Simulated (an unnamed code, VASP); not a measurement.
## Two plane-wave programs on Cd

```
Cd
1.0
     3.00071    0.00000    0.00000
    -1.50036    2.59869    0.00000
     0.00000    0.00000    5.92616
Cd
2
Direct
  0.33333 0.66667 0.25000
  0.66667 0.33333 0.75000
```

Alike in both runs: task single point; functional PBE; k mesh 12 × 12 × 6; occupations fermi-dirac, width 1 eV; no spin polarisation.

|  | VASP | unnamed code |
| --- | --- | --- |
| version | VASP 6.6.1 | unnamed code |
| potentials or method | VASP PAW PBE potentials, release 64 (Cd) | plane waves (420 eV) with PAW, scalar-relativistic |
| plane-wave cutoff (eV) | 520 | 420 |
| valence electrons in the cell | 24 | 40 |

The unnamed code gave:

```
pressure (GPa)                                                : 4.1
traceless stress, the component that is largest in VASP (GPa) : -2.34
```

What did VASP give for the same quantities?

Pressure (GPa): 4.4; traceless stress, the component that is largest in VASP (GPa): -2.47.

VASP's potentials hold 24 valence electrons a cell and the unnamed code's 40, so a difference there can come from the potentials and not from the codes.

How long it took:

- unnamed code: 8.2 s of wall time on 1 thread of an Intel Xeon Platinum 8259CL (Skylake/Cascade Lake), started by `dft run input.yaml --threads 1 --pin off --max-ram 3584MiB --backend cpu --events-out ev --progress --plain --runs-dir out`.

Each time is that of a single run on a shared host, so it is rough. A run may also have computed things that aren't shown. The unnamed code was a development build.
